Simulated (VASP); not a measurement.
# Cd4SeS3 (I-42m) in VASP: notebook, part 3 of 3

VASP 6.6.1. Earlier steps stand in the parts before.

## 4. Single point, PBE

This run uses another cell than the first one, of 26.89 Å³/atom.

The input, INCAR:

```
ALGO = Normal
EDIFF = 1E-6
ENCUT = 520
GGA = PE
ISIF = 2
ISMEAR = 0
LASPH = T
LCHARG = F
LREAL = F
LWAVE = F
NBANDS = 46
NELM = 80
PREC = Accurate
SIGMA = 0.1
```

The input, KPOINTS:

```
k-points
0
Gamma
  4 4 4
```

The input, POSCAR:

```
Cd4SeS3
1.0
    5.9929311617      0.0000000000      0.0000000000
    0.0000000000      5.9929311617      0.0000000000
   -2.9964655808     -2.9964655808      5.9891464308
Cd Se S
4 1 3
Direct
    0.3707581144      0.8851041164      0.2558622308
    0.8851041164      0.3707581144      0.2558622308
    0.1148958836      0.1148958836      0.7441377692
    0.6292418856      0.6292418856      0.7441377692
    0.5000000000      0.5000000000      0.0000000000
    0.2500000000      0.7500000000      0.5000000000
    0.7500000000      0.2500000000      0.5000000000
    0.0000000000      0.0000000000      0.0000000000
```

Potentials or basis: VASP PAW PBE potentials, release 64 (Cd, Se, S).

Command:

```sh
$ cat potpaw_PBE.64/Cd/POTCAR potpaw_PBE.64/Se/POTCAR potpaw_PBE.64/S/POTCAR > POTCAR
$ mpirun -np 1 vasp_std > vasp.out
```

OUTCAR:

```text
EDIFF = 1E-6
   ENCUT = 520
   GGA = PE
   ISIF = 2
   ISMEAR = 0
   LASPH = T
   LREAL = F
   NELM = 80
   PREC = Accurate

 ion  position               nearest neighbor table
   1  0.371  0.885  0.256-   8 2.57   6 2.58   7 2.58   5 2.66
   2  0.885  0.371  0.256-   8 2.57   7 2.58   6 2.58   5 2.66
   3  0.115  0.115  0.744-   8 2.57   7 2.58   6 2.58   5 2.66
   4  0.629  0.629  0.744-   8 2.57   7 2.58   6 2.58   5 2.66
   5  0.500  0.500  0.000-   4 2.66   2 2.66   1 2.66   3 2.66
   6  0.250  0.750  0.500-   1 2.58   3 2.58   4 2.58   2 2.58
   7  0.750  0.250  0.500-   2 2.58   3 2.58   4 2.58   1 2.58
   8  0.000  0.000  0.000-   3 2.57   2 2.57   1 2.57   4 2.57

  LATTYP: Found a body centered tetragonal cell.
 ALAT       =     5.9929311617
 C/A-ratio  =     1.9987369350

  Lattice vectors:

 A1 = (   2.9964655808,  -2.9964655809,  -5.9891464308)
 A2 = (  -2.9964655809,   2.9964655808,  -5.9891464308)
 A3 = (   2.9964655809,   2.9964655809,   5.9891464308)

Analysis of symmetry for initial positions (statically):
=====================================================================
 Subroutine PRICEL returns:
 Original cell was already a primitive cell.

 Routine SETGRP: Setting up the symmetry group for a
 body centered tetragonal supercell.

 Subroutine GETGRP returns: Found  8 space group operations
 (whereof  8 operations were pure point group operations)
 out of a pool of 16 trial point group operations.

The static configuration has the point symmetry D_2d.

Analysis of symmetry for dynamics (positions and initial velocities):
=====================================================================
 Subroutine PRICEL returns:
 Original cell was already a primitive cell.

 Routine SETGRP: Setting up the symmetry group for a
 body centered tetragonal supercell.

 Subroutine GETGRP returns: Found  8 space group operations
 (whereof  8 operations were pure point group operations)
 out of a pool of 16 trial point group operations.

The dynamic configuration has the point symmetry D_2d.

 Subroutine INISYM returns: Found  8 space group operations
 (whereof  8 operations are pure point group operations),
 and found     1 'primitive' translations

----------------------------------------------------------------------------------------

                                     Primitive cell

  volume of cell :     215.1015

  direct lattice vectors                    reciprocal lattice vectors
     5.992931162  0.000000000  0.000000000     0.166863255  0.000000000  0.083484351
     0.000000000  5.992931162  0.000000000     0.000000000  0.166863255  0.083484351
    -2.996465581 -2.996465581  5.989146431     0.000000000  0.000000000  0.166968701

  length of vectors
     5.992931162  5.992931162  7.336721810     0.186582375  0.186582375  0.166968701

  position of ions in fractional coordinates (direct lattice)
     0.370758114  0.885104116  0.255862231
     0.885104116  0.370758114  0.255862231
     0.114895884  0.114895884  0.744137769
     0.629241886  0.629241886  0.744137769
     0.500000000  0.500000000  0.000000000
     0.250000000  0.750000000  0.500000000
     0.750000000  0.250000000  0.500000000
[... 49 lines left out ...]
  0.250000  0.000000  0.250000      8.000000
  0.500000  0.000000  0.250000      4.000000
  0.250000  0.250000  0.250000      4.000000
  0.500000  0.500000  0.250000      2.000000
  0.000000  0.000000  0.500000      1.000000
   k-points           NKPTS =     13   k-points in BZ     NKDIM =     13   number of bands    NBANDS=     46
   number of dos      NEDOS =    301   number of ions     NIONS =      8
   total plane-waves  NPLWV = 129024
   dimension x,y,z NGX =    48 NGY =   48 NGZ =   56
   dimension x,y,z NGXF=    96 NGYF=   96 NGZF=  112
   ions per type =               4   1   3
   NGX,Y,Z   is equivalent  to a cutoff of  13.32, 13.32, 12.69 a.u.
   NGXF,Y,Z  is equivalent  to a cutoff of  26.63, 26.63, 25.38 a.u.
 SYSTEM =  unknown system
   PREC   = accura    normal or accurate (medium, high low for compatibility)
   ISTART =      0    job   : 0-new  1-cont  2-samecut
   ICHARG =      2    charge: 1-file 2-atom 10-const
   ISPIN  =      1    spin polarized calculation?
   LNONCOLLINEAR =      F non collinear calculations
   LSORBIT =      F    spin-orbit coupling
   LASPH  =      T    aspherical Exc in radial PAW
   ENCUT  =  520.0 eV  38.22 Ry    6.18 a.u.  11.14 11.14 13.64*2*pi/ulx,y,z
   NELM   =     80;   NELMIN=  2; NELMDL= -5     # of ELM steps
   EDIFF  = 0.1E-05   stopping-criterion for ELM
   LREAL  =      F    real-space projection
   EDIFFG = 0.1E-04   stopping-criterion for IOM
   NSW    =      0    number of steps for IOM
   IBRION =     -1    ionic relax: 0-MD 1-quasi-New 2-CG
   NFREE  =      0    steps in history (QN), initial steepest desc. (CG)
   ISIF   =      2    stress and relaxation
   ISYM   =      2    0-nonsym 1-usesym 2-fastsym
   POTIM  = 0.5000    time-step for ionic-motion
   TEBEG  =    0.0;   TEEND  =   0.0 temperature during run
   PSTRESS=    0.0 pullay stress
   NELECT =      72.0000    total number of electrons
   NUPDOWN=      -1.0000    fix difference up-down
   EMIN   =  10.00;   EMAX   =-10.00  energy-range for DOS
   EFERMI =   0.00;   METHOD = LEGACY
   ISMEAR =     0;   SIGMA  =   0.10  broadening in eV -4-tet -1-fermi 0-gaus
   EFERMI_NEDOS =   21; number of points for ismear=-14 and -15
   IALGO  =     38    algorithm
   IMIX   =      4    mixing-type and parameters
     AMIX     =   0.40;   BMIX     =  1.00
     AMIX_MAG =   1.60;   BMIX_MAG =  1.00
  volume/ion in A,a.u.               =      26.89       181.45
  Fermi-wavevector in a.u.,A,eV,Ry     =   1.136679  2.148012 17.579259  1.292039
  Thomas-Fermi vector in A             =   2.273384
   LORBIT       =      0    0 simple, 1 ext, 2 COOP (PROOUT), +10 PAW based schemes
   GGA     = PE    functional components
   LHFCALC =     F    Hartree Fock is set to
   AEXX    =    0.0000 exact exchange contribution
   IVDW    =     0    specifies the selected vdW correction
   LEPSILON=     F    determine dielectric tensor
   LRPA    =     F    only Hartree local field effects (RPA)
 non-spin polarized calculation
 Gauss-broadening in eV      SIGMA  =   0.10
  energy-cutoff  :      520.00
  volume of cell :      215.10
 maximum number of plane-waves:      5828
 NGX is ok and might be reduce to    48

 number of electron      71.9999999 magnetization

 Free energy of the ion-electron system (eV)
  ---------------------------------------------------
  ext. energy  EPLUGINS =         0.00000000
  ---------------------------------------------------
  free energy    TOTEN  =       -23.91183353 eV

  energy without entropy =      -23.91183353  energy(sigma->0) =      -23.91183353

 E-fermi :   1.2712     XC(G=0):  -8.8603

 val. band max:        0.8280856305   @ k =   0.0000   0.0000   0.0000
 cond. band min:       1.7155091876   @ k =   0.0000   0.0000   0.0000
 fundamental gap:      0.8874235572
 Fermi energy:         1.2711678704

 k-point     1 :       0.0000    0.0000    0.0000
  band No.  band energies     occupation
      1     -11.3262      2.00000
      2     -10.8609      2.00000
      3     -10.8387      2.00000
      4     -10.8236      2.00000
      5      -6.8052      2.00000
      6      -6.8049      2.00000
[... 626 lines left out ...]
     45       8.7036      0.00000
     46       8.7208      0.00000

------------------------ aborting loop because EDIFF is reached ----------------------------------------

  FORCE on cell =-STRESS in cart. coord.  units (eV):
  Direction    XX          YY          ZZ          XY          YZ          ZX
  --------------------------------------------------------------------------------------
  -------------------------------------------------------------------------------------
  Total        0.4156750      0.4156750      0.4152124      0.0000000      0.0000000      0.0000000
  in kB        3.0961425      3.0961425      3.0926969      0.0000000      0.0000000      0.0000000
  external PRESSURE =       3.0949940 kB  Pullay stress =       0.0000000 kB

 VOLUME and BASIS-vectors are now :
 -----------------------------------------------------------------------------
  energy-cutoff  :      520.00
  volume of cell :      215.10
      direct lattice vectors                 reciprocal lattice vectors
     5.992931162  0.000000000  0.000000000     0.166863255  0.000000000  0.083484351
     0.000000000  5.992931162  0.000000000     0.000000000  0.166863255  0.083484351
    -2.996465581 -2.996465581  5.989146431     0.000000000  0.000000000  0.166968701

 POSITION                                       TOTAL-FORCE (eV/Angst)
 -----------------------------------------------------------------------------------
      1.45525      4.53769      1.53240        -0.003452      0.003452      0.007501
      4.53769      1.45525      1.53240         0.003452     -0.003452      0.007501
     -1.54122     -1.54122      4.45675        -0.003452     -0.003452     -0.007501
      1.54122      1.54122      4.45675         0.003452      0.003452     -0.007501
      2.99647      2.99647      0.00000         0.000000     -0.000000      0.000000
      0.00000      2.99647      2.99457         0.000000     -0.000000      0.000000
      2.99647      0.00000      2.99457         0.000000     -0.000000      0.000000
      0.00000      0.00000      0.00000         0.000000     -0.000000      0.000000
 -----------------------------------------------------------------------------------
    total drift:                               -0.000000     -0.000000      0.000002

  FREE ENERGIE OF THE ION-ELECTRON SYSTEM (eV)
  ---------------------------------------------------
  free  energy   TOTEN  =       -23.9118335328 eV

  energy  without entropy=      -23.9118335328  energy(sigma->0) =      -23.91183353
```

It took 3.4 min on 1 thread of Intel Xeon Platinum 8488C (Sapphire Rapids), shared host; peak memory 0.39 GiB.

Results:

| Property | Result |
| --- | --- |
| Free energy | -23.9118 eV |
| Pressure | 0.3 GPa |
| Largest force | 0.009 eV/Å |
| Band gap on the k mesh | 0.89 eV |

Forces on the atoms (eV/Å):
```
Cd  -0.003  0.003  0.008
Cd   0.003 -0.003  0.008
Cd  -0.003 -0.003 -0.008
Cd   0.003  0.003 -0.008
Se   0.000  0.000  0.000
S    0.000  0.000  0.000
S    0.000  0.000  0.000
S    0.000  0.000  0.000
```

## 5. Summary

| cell | gap on the mesh (eV) | pressure (GPa) | largest force (eV/Å) |
| --- | --- | --- | --- |
| a = 7.103 Å, angles 131.8, 131.8, 70.5°, 8 atoms, atomic positions A | 1.12 | 6.9 | 0.72 |
| a = 7.342 Å, angles 131.8, 131.8, 70.6°, 8 atoms, atomic positions B | 0.88 | 0.2 | 0.02 |
| a = 5.993, b = 5.993, c = 7.337 Å, angles 114.1, 114.1, 90.0°, 8 atoms, atomic positions C | 0.89 | 0.3 | 0.01 |

Alike in all rows: task single point; level PBE; potentials or basis VASP PAW PBE potentials, release 64 (Cd, Se, S); no spin polarisation; k mesh 4 × 4 × 4; cutoff (eV) 520; smearing gaussian 0.1 eV.

Caveats: the cell stands under pressure (at least some runs).

Total energies depend on the potentials used, so only differences within one code and one set of settings carry meaning.
